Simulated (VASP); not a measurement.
# C (P2_1) in VASP: notebook

Runs on C. Level: PBE. Tasks: single point.

Everything below comes from runs of VASP 6.6.1. Logs are shortened: lines on timing, memory, paths and dates and some standing lists are left out, and cuts for length are marked.

### 1 The cell of the first run

It takes space group P2_1 (No. 4, monoclinic). Conventional cell: a = 2.518 Å, b = 8.305 Å, c = 2.518 Å, α = 90.00°, β = 120.00°, γ = 90.00°. Within 2.0 Å of C (site symmetry 1) lie 4 C at 1.53 to 1.55 Å. C (site symmetry 1) has 4 C at 1.54 to 1.56 Å within 2.0 Å. Within 2.0 Å of C (site symmetry 1) lie 4 C at 1.53 to 1.58 Å. C (site symmetry 1) has 4 C at 1.54 to 1.58 Å within 2.0 Å.

### 2 Single point, PBE (atoms displaced along several vibrational modes)

Contents of INCAR:

```
SYSTEM = C
PREC = Accurate
ENCUT = 520
EDIFF = 1E-7
ISMEAR = 0
SIGMA = 0.05
LREAL = .FALSE.
LASPH = .TRUE.
NELM = 100
ALGO = Normal
ISIF = 2
LWAVE = .FALSE.
LCHARG = .FALSE.
GGA = PE
NBANDS = 26
```

Contents of KPOINTS:

```
Automatic mesh
0
G
  12 12 4
  0 0 0
```

Contents of POSCAR:

```
C
1.0
    2.5180642186      0.0000000000      0.0000000000
   -1.2590321093      2.1807075817      0.0000000000
    0.0000000000      0.0000000000      8.3046919353
C
8
Direct
   -0.0382790287     -0.0212774974      0.0929732494
    0.0382790287      0.0212774974      0.5929732494
    0.0382790287      0.0212774974      0.4070267506
   -0.0382790287     -0.0212774974      0.9070267506
    0.3019877926      0.6492431665      0.1555299995
    0.6980122074      0.3507568335      0.6555299995
    0.3646788741      0.6840901669      0.3444700005
    0.6353211259      0.3159098331      0.8444700005
```

Potentials or basis: VASP PAW PBE potentials, release 64 (C).

On the command line:

```sh
> cat potpaw_PBE.64/C/POTCAR > POTCAR
> mpirun -np 1 vasp_std > vasp.out
```

OUTCAR:

```text
SYSTEM = C
   PREC = Accurate
   ENCUT = 520
   EDIFF = 1E-7
   ISMEAR = 0
   LREAL = .FALSE.
   LASPH = .TRUE.
   NELM = 100
   ISIF = 2
   GGA = PE

 ion  position               nearest neighbor table
   1  0.962  0.979  0.093-   5 1.53   4 1.54   5 1.55   5 1.55
   2  0.038  0.021  0.593-   6 1.53   3 1.54   6 1.55   6 1.55
   3  0.038  0.021  0.407-   7 1.54   7 1.54   2 1.54   7 1.56
   4  0.962  0.979  0.907-   8 1.54   8 1.54   1 1.54   8 1.56
   5  0.302  0.649  0.156-   1 1.53   1 1.55   1 1.55   7 1.58
   6  0.698  0.351  0.656-   2 1.53   2 1.55   2 1.55   8 1.58
   7  0.365  0.684  0.344-   3 1.54   3 1.54   3 1.56   5 1.58
   8  0.635  0.316  0.844-   4 1.54   4 1.54   4 1.56   6 1.58

  LATTYP: Found a hexagonal cell.
 ALAT       =     2.5180642186
 C/A-ratio  =     3.2980461237

  Lattice vectors:

 A1 = (   2.5180642186,   0.0000000000,   0.0000000000)
 A2 = (  -1.2590321093,   2.1807075817,   0.0000000000)
 A3 = (   0.0000000000,   0.0000000000,   8.3046919353)

Analysis of symmetry for initial positions (statically):
=====================================================================
 Subroutine PRICEL returns:
 Original cell was already a primitive cell.

 Routine SETGRP: Setting up the symmetry group for a
 hexagonal supercell.

 Subroutine GETGRP returns: Found  2 space group operations
 (whereof  1 operations were pure point group operations)
 out of a pool of 24 trial point group operations.

The static configuration has the point symmetry C_1 .
 The point group associated with its full space group is C_2 .

Analysis of symmetry for dynamics (positions and initial velocities):
=====================================================================
 Subroutine PRICEL returns:
 Original cell was already a primitive cell.

 Routine SETGRP: Setting up the symmetry group for a
 hexagonal supercell.

 Subroutine GETGRP returns: Found  2 space group operations
 (whereof  1 operations were pure point group operations)
 out of a pool of 24 trial point group operations.

The dynamic configuration has the point symmetry C_1 .
 The point group associated with its full space group is C_2 .

 Subroutine INISYM returns: Found  2 space group operations
 (whereof  1 operations are pure point group operations),
 and found     1 'primitive' translations

----------------------------------------------------------------------------------------

                                     Primitive cell

  volume of cell :      45.6024

  direct lattice vectors                    reciprocal lattice vectors
     2.518064219  0.000000000  0.000000000     0.397130459  0.229283378  0.000000000
    -1.259032109  2.180707582  0.000000000     0.000000000  0.458566755  0.000000000
     0.000000000  0.000000000  8.304691935     0.000000000  0.000000000  0.120413859

  length of vectors
     2.518064219  2.518064219  8.304691935     0.458566755  0.458566755  0.120413859

  position of ions in fractional coordinates (direct lattice)
     0.961720971  0.978722503  0.092973249
     0.038279029  0.021277497  0.592973249
     0.038279029  0.021277497  0.407026751
     0.961720971  0.978722503  0.907026751
     0.301987793  0.649243166  0.155529999
     0.698012207  0.350756834  0.655529999
     0.364678874  0.684090167  0.344470001
     0.635321126  0.315909833  0.844470001

  ion indices of the primitive-cell ions
   primitive index   ion index
                 1           1
                 2           2
                 3           3
                 4           4
                 5           5
                 6           6
                 7           7
                 8           8

----------------------------------------------------------------------------------------

 KPOINTS: Automatic mesh

Automatic generation of k-mesh.
 Grid dimensions read from file:
 generate k-points for:   12   12    4

 Generating k-lattice:

  Cartesian coordinates                     Fractional coordinates (reciprocal lattice)
     0.033094205  0.019106948  0.000000000     0.083333333  0.000000000  0.000000000
     0.000000000  0.038213896  0.000000000     0.000000000  0.083333333  0.000000000
     0.000000000  0.000000000  0.030103465     0.000000000  0.000000000  0.250000000

  Length of vectors
     0.038213896  0.038213896  0.030103465

  Shift w.r.t. Gamma in fractional coordinates (k-lattice)
     0.000000000  0.000000000  0.000000000

 Subroutine IBZKPT returns following result:
 ===========================================

 Found    222 irreducible k-points:

 Following reciprocal coordinates:
            Coordinates               Weight
  0.000000  0.000000  0.000000      1.000000
  0.083333 -0.000000  0.000000      2.000000
  0.000000  0.083333  0.000000      2.000000
 -0.083333  0.083333  0.000000      2.000000
  0.166667 -0.000000  0.000000      2.000000
  0.000000  0.166667  0.000000      2.000000
[... 16 lines left out ...]
  0.166667  0.083333  0.000000      2.000000
 -0.083333  0.250000  0.000000      2.000000
 [... further k-points ...]
   k-points           NKPTS =    222   k-points in BZ     NKDIM =    222   number of bands    NBANDS=     26
   number of dos      NEDOS =    301   number of ions     NIONS =      8
   total plane-waves  NPLWV =  25600
   dimension x,y,z NGX =    20 NGY =   20 NGZ =   64
   dimension x,y,z NGXF=    40 NGYF=   40 NGZF=  128
   ions per type =               8
   NGX,Y,Z   is equivalent  to a cutoff of  13.20, 13.20, 12.81 a.u.
   NGXF,Y,Z  is equivalent  to a cutoff of  26.41, 26.41, 25.62 a.u.
 SYSTEM =  C
   PREC   = accura    normal or accurate (medium, high low for compatibility)
   ISTART =      0    job   : 0-new  1-cont  2-samecut
   ICHARG =      2    charge: 1-file 2-atom 10-const
   ISPIN  =      1    spin polarized calculation?
   LNONCOLLINEAR =      F non collinear calculations
   LSORBIT =      F    spin-orbit coupling
   LASPH  =      T    aspherical Exc in radial PAW
   ENCUT  =  520.0 eV  38.22 Ry    6.18 a.u.   4.68  4.68 15.44*2*pi/ulx,y,z
   NELM   =    100;   NELMIN=  2; NELMDL= -5     # of ELM steps
   EDIFF  = 0.1E-06   stopping-criterion for ELM
   LREAL  =      F    real-space projection
   EDIFFG = 0.1E-05   stopping-criterion for IOM
   NSW    =      0    number of steps for IOM
   IBRION =     -1    ionic relax: 0-MD 1-quasi-New 2-CG
   NFREE  =      0    steps in history (QN), initial steepest desc. (CG)
   ISIF   =      2    stress and relaxation
   ISYM   =      2    0-nonsym 1-usesym 2-fastsym
   POTIM  = 0.5000    time-step for ionic-motion
   TEBEG  =    0.0;   TEEND  =   0.0 temperature during run
   PSTRESS=    0.0 pullay stress
   NELECT =      32.0000    total number of electrons
   NUPDOWN=      -1.0000    fix difference up-down
   EMIN   =  10.00;   EMAX   =-10.00  energy-range for DOS
   EFERMI =   0.00;   METHOD = LEGACY
   ISMEAR =     0;   SIGMA  =   0.05  broadening in eV -4-tet -1-fermi 0-gaus
   EFERMI_NEDOS =   21; number of points for ismear=-14 and -15
   IALGO  =     38    algorithm
   IMIX   =      4    mixing-type and parameters
     AMIX     =   0.40;   BMIX     =  1.00
     AMIX_MAG =   1.60;   BMIX_MAG =  1.00
  volume/ion in A,a.u.               =       5.70        38.47
  Fermi-wavevector in a.u.,A,eV,Ry     =   1.454774  2.749124 28.794932  2.116368
  Thomas-Fermi vector in A             =   2.571886
   LORBIT       =      0    0 simple, 1 ext, 2 COOP (PROOUT), +10 PAW based schemes
   GGA     = PE    functional components
   LHFCALC =     F    Hartree Fock is set to
   AEXX    =    0.0000 exact exchange contribution
   IVDW    =     0    specifies the selected vdW correction
   LEPSILON=     F    determine dielectric tensor
   LRPA    =     F    only Hartree local field effects (RPA)
 non-spin polarized calculation
 Gauss-broadening in eV      SIGMA  =   0.05
  energy-cutoff  :      520.00
  volume of cell :       45.60
 maximum number of plane-waves:      1243
   NGX =  9   NGY =  9   NGZ = 31

 number of electron      31.9999997 magnetization

 Free energy of the ion-electron system (eV)
  ---------------------------------------------------
  ext. energy  EPLUGINS =         0.00000000
  ---------------------------------------------------
  free energy    TOTEN  =       -72.51316509 eV

  energy without entropy =      -72.51316509  energy(sigma->0) =      -72.51316509

 E-fermi :  10.0682     XC(G=0): -13.2274

 val. band max:        9.7764612071   @ k =   0.0000   0.0000   0.0000
 cond. band min:      14.2885938338   @ k =   0.4167  -0.0000   0.0000
 fundamental gap:      4.5121326267
 Fermi energy:        10.0682288665

 k-point     1 :       0.0000    0.0000    0.0000
  band No.  band energies     occupation
      1     -11.7655      2.00000
      2     -10.1312      2.00000
      3     -10.0212      2.00000
      4      -6.1263      2.00000
      5      -3.6552      2.00000
      6       2.9601      2.00000
[... 18 lines left out ...]
     25      17.9725      0.00000
     26      18.2804      0.00000

 k-point     2 :       0.0833   -0.0000    0.0000
  band No.  band energies     occupation
      1     -11.5941      2.00000
      2      -9.9626      2.00000
      3      -9.8532      2.00000
      4      -5.9734      2.00000
      5      -3.4970      2.00000
      6       3.0447      2.00000
[... 18 lines left out ...]
     25      18.4346      0.00000
     26      18.8301      0.00000

 k-point     3 :       0.0000    0.0833    0.0000
  band No.  band energies     occupation
      1     -11.5941      2.00000
      2      -9.9625      2.00000
      3      -9.8532      2.00000
      4      -5.9734      2.00000
      5      -3.4971      2.00000
      6       3.0447      2.00000
[... 18 lines left out ...]
     25      18.4472      0.00000
     26      18.8410      0.00000

 k-point     4 :      -0.0833    0.0833    0.0000
  band No.  band energies     occupation
      1     -11.5941      2.00000
      2      -9.9625      2.00000
      3      -9.8532      2.00000
      4      -5.9734      2.00000
      5      -3.4971      2.00000
      6       3.0447      2.00000
[... 18 lines left out ...]
     25      18.4490      0.00000
     26      18.8517      0.00000

 k-point     5 :       0.1667   -0.0000    0.0000
  band No.  band energies     occupation
      1     -11.0822      2.00000
      2      -9.4587      2.00000
      3      -9.3517      2.00000
      4      -5.5168      2.00000
      5      -3.0345      2.00000
      6       3.2140      2.00000
[... 18 lines left out ...]
     25      19.1732      0.00000
     26      20.1709      0.00000

 k-point     6 :       0.0000    0.1667    0.0000
  band No.  band energies     occupation
      1     -11.0822      2.00000
      2      -9.4587      2.00000
      3      -9.3518      2.00000
      4      -5.5166      2.00000
      5      -3.0350      2.00000
      6       3.2144      2.00000
[... 427 lines left out ...]
 k-point    21 :      -0.0833    0.1667    0.0000
  band No.  band energies     occupation
      1     -11.2525      2.00000
      2      -9.6262      2.00000
      3      -9.5185      2.00000
      4      -5.6685      2.00000
      5      -3.1868      2.00000
      6       3.1812      2.00000
[... 18 lines left out ...]
     25      19.1006      0.00000
     26      19.3214      0.00000

 k-point    22 :      -0.1667    0.0833    0.0000
  band No.  band energies     occupation
      1     -11.2525      2.00000
      2      -9.6263      2.00000
      3      -9.5185      2.00000
      4      -5.6686      2.00000
      5      -3.1864      2.00000
      6       3.1812      2.00000
[... 18 lines left out ...]
     25      19.0842      0.00000
     26      19.4087      0.00000

 k-point    23 :       0.1667    0.0833    0.0000
  band No.  band energies     occupation
      1     -10.5734      2.00000
      2      -8.9585      2.00000
      3      -8.8542      2.00000
      4      -5.0638      2.00000
      5      -2.5967      2.00000
      6       2.7443      2.00000
[... 18 lines left out ...]
     25      19.6825      0.00000
     26      20.6168      0.00000

 k-point    24 :      -0.0833    0.2500    0.0000
  band No.  band energies     occupation
      1     -10.5735      2.00000
      2      -8.9583      2.00000
      3      -8.8545      2.00000
      4      -5.0634      2.00000
      5      -2.5980      2.00000
      6       2.7456      2.00000
[... 18 lines left out ...]
     25      19.7003      0.00000
     26      20.5982      0.00000

 [... further k-points ...]

------------------------ aborting loop because EDIFF is reached ----------------------------------------

  FORCE on cell =-STRESS in cart. coord.  units (eV):
  Direction    XX          YY          ZZ          XY          YZ          ZX
  --------------------------------------------------------------------------------------
  -------------------------------------------------------------------------------------
  Total        0.1134580      0.2128285      0.2635838     -0.1186645      0.0000000      0.0000000
  in kB        3.9861911      7.4774343      9.2606521     -4.1691144      0.0000000      0.0000000
  external PRESSURE =       6.9080925 kB  Pullay stress =       0.0000000 kB

 VOLUME and BASIS-vectors are now :
 -----------------------------------------------------------------------------
  energy-cutoff  :      520.00
  volume of cell :       45.60
      direct lattice vectors                 reciprocal lattice vectors
     2.518064219  0.000000000  0.000000000     0.397130459  0.229283378  0.000000000
    -1.259032109  2.180707582  0.000000000     0.000000000  0.458566755  0.000000000
     0.000000000  0.000000000  8.304691935     0.000000000  0.000000000  0.120413859

 POSITION                                       TOTAL-FORCE (eV/Angst)
 -----------------------------------------------------------------------------------
      1.18943      2.13431      0.77211         0.490834      0.322376     -0.000615
      0.06960      0.04640      4.92446        -0.490834     -0.322376     -0.000615
      0.06960      0.04640      3.38023        -0.451909     -0.306120     -0.000492
      1.18943      2.13431      7.53258         0.451909      0.306120     -0.000492
     -0.05699      1.41581      1.29163         0.350979      0.240446      0.018597
      1.31603      0.76490      5.44397        -0.350979     -0.240446      0.018597
      0.05699      1.49180      2.86072        -0.403072     -0.262220     -0.017490
      1.20204      0.68891      7.01306         0.403072      0.262220     -0.017490
 -----------------------------------------------------------------------------------
    total drift:                               -0.000000     -0.000000     -0.000076

  FREE ENERGIE OF THE ION-ELECTRON SYSTEM (eV)
  ---------------------------------------------------
  free  energy   TOTEN  =       -72.5131650926 eV

  energy  without entropy=      -72.5131650926  energy(sigma->0) =      -72.51316509
```

It took 95 s on 1 thread of Intel Xeon 6975P-C (Granite Rapids), shared host; peak memory 0.28 GiB.

Results:

```yaml
Free_energy: -72.5132 eV
Pressure: 0.7 GPa
Largest_force: 0.587 eV/Å
Band_gap_on_the_k_mesh: 4.51 eV (least direct gap 5.31 eV)
```

Forces on the atoms (eV/Å):
```
C    0.491  0.322 -0.001
C   -0.491 -0.322 -0.001
C   -0.452 -0.306  0.000
C    0.452  0.306  0.000
C    0.351  0.240  0.019
C   -0.351 -0.240  0.019
C   -0.403 -0.262 -0.017
C    0.403  0.262 -0.017
```

Levels at points of the mesh, in eV from the valence-band top:
| k point | band 13 | band 14 | band 15 | band 16 | band 17 | band 18 | band 19 | band 20 |
| --- | --- | --- | --- | --- | --- | --- | --- | --- |
| (0.00, 0.00, 0.00) | -1.57 | -0.14 | -0.04 | 0.00 | 5.31 | 5.32 | 5.44 | 7.10 |
| (0.50, 0.00, 0.00) | -4.86 | -4.54 | -3.60 | -2.94 | 4.60 | 5.32 | 5.98 | 6.21 |
| (0.00, 0.50, 0.00) | -4.86 | -4.61 | -3.58 | -2.97 | 4.66 | 5.49 | 6.01 | 6.08 |
| (0.50, 0.50, 0.00) | -4.85 | -4.62 | -3.58 | -2.98 | 4.66 | 5.52 | 6.00 | 6.08 |
| (0.00, 0.00, 0.50) | -0.65 | -0.65 | -0.63 | -0.63 | 6.06 | 6.06 | 6.07 | 6.07 |
| (0.50, 0.00, 0.50) | -4.63 | -4.63 | -3.63 | -3.63 | 4.93 | 4.93 | 6.69 | 6.69 |
| (0.00, 0.50, 0.50) | -4.68 | -4.68 | -3.63 | -3.63 | 4.99 | 4.99 | 6.89 | 6.89 |
| (0.50, 0.50, 0.50) | -4.69 | -4.69 | -3.63 | -3.63 | 5.00 | 5.00 | 6.92 | 6.92 |

Caveat: the cell differs from its parent crystal (atoms displaced along several vibrational modes). A k mesh can miss the band edges.

### 3 Single point, PBE (atoms displaced along several vibrational modes)

Contents of INCAR:

```
PREC     = Accurate       # precision mode
ENCUT    = 600            # plane-wave cutoff, eV
EDIFF    = 1E-6           # SCF threshold, eV
ISMEAR   = 0              # smearing method
SIGMA    = 0.05           # smearing width, eV
LREAL    = False          # projectors in reciprocal space
LASPH    = True           # aspherical terms in the spheres
NELM     = 120            # most SCF steps
ALGO     = Normal         # electronic algorithm
ISIF     = 2              # what is computed and relaxed
LWAVE    = False          # write WAVECAR
LCHARG   = False          # write CHGCAR
GGA      = PE             # functional
NBANDS   = 26             # bands
GGA_COMPAT= False
```

Contents of KPOINTS:

```
Automatic mesh
0
Gamma
  12 12 4
```

Contents of POSCAR:

```
C
1.0
    2.5180642186      0.0000000000      0.0000000000
   -1.2590321093      2.1807075817      0.0000000000
    0.0000000000      0.0000000000      8.3046919353
C
8
Direct
   -0.0567058820     -0.0212774974      0.0929732494
    0.0567058820      0.0212774974      0.5929732494
    0.0567058820      0.0212774974      0.4070267506
   -0.0567058820     -0.0212774974      0.9070267506
    0.2868985988      0.6492431665      0.1555299995
    0.7131014012      0.3507568335      0.6555299995
    0.3797680679      0.6840901669      0.3444700005
    0.6202319321      0.3159098331      0.8444700005
```

Potentials or basis: VASP PAW PBE potentials, release 64 (C).

On the command line:

```sh
> cat potpaw_PBE.64/C/POTCAR > POTCAR
> mpirun -np 1 vasp_std > vasp.out
```

It took 6 min on 1 thread of Oxide Virtual Turin-like, shared host; peak memory 0.29 GiB.

Results (log left out):

```
Free energy            : -72.3385 eV
Pressure               : 0.1 GPa
Largest force          : 0.891 eV/Å
Band gap on the k mesh : 4.48 eV (least direct gap 5.33 eV)
```

Forces on the atoms (eV/Å):
```
C    0.820  0.349 -0.001
C   -0.820 -0.349 -0.001
C   -0.756 -0.282 -0.003
C    0.756  0.282 -0.003
C    0.585  0.206  0.030
C   -0.585 -0.206  0.030
C   -0.671 -0.296 -0.027
C    0.671  0.296 -0.027
```

Stress tensor (GPa, compression positive):
```
-0.92 -0.70  0.00
-0.70  0.52  0.00
 0.00  0.00  0.76
```

Levels at points of the mesh, in eV from the valence-band top:
| k point | band 12 | band 13 | band 14 | band 15 | band 16 | band 17 | band 18 | band 19 | band 20 | band 21 |
| --- | --- | --- | --- | --- | --- | --- | --- | --- | --- | --- |
| (0.00, 0.00, 0.00) | -1.50 | -1.46 | -0.10 | -0.05 | 0.00 | 5.33 | 5.34 | 5.42 | 7.09 | 7.12 |
| (0.50, 0.00, 0.00) | -5.05 | -4.82 | -4.41 | -3.52 | -2.94 | 4.59 | 5.12 | 6.00 | 6.16 | 6.33 |
| (0.00, 0.50, 0.00) | -5.10 | -4.79 | -4.59 | -3.48 | -3.02 | 4.75 | 5.51 | 5.94 | 6.19 | 6.44 |
| (0.50, 0.50, 0.00) | -5.08 | -4.80 | -4.54 | -3.49 | -2.99 | 4.71 | 5.38 | 6.03 | 6.17 | 6.36 |
| (0.00, 0.00, 0.50) | -2.49 | -0.65 | -0.65 | -0.61 | -0.61 | 6.05 | 6.05 | 6.07 | 6.07 | 6.73 |
| (0.50, 0.00, 0.50) | -5.95 | -4.53 | -4.53 | -3.62 | -3.62 | 4.92 | 4.92 | 6.44 | 6.44 | 7.74 |
| (0.00, 0.50, 0.50) | -5.87 | -4.67 | -4.67 | -3.61 | -3.61 | 5.07 | 5.07 | 6.90 | 6.90 | 7.39 |
| (0.50, 0.50, 0.50) | -5.89 | -4.63 | -4.63 | -3.61 | -3.61 | 5.03 | 5.03 | 6.75 | 6.75 | 7.49 |

Caveat: the cell differs from its parent crystal (atoms displaced along several vibrational modes).
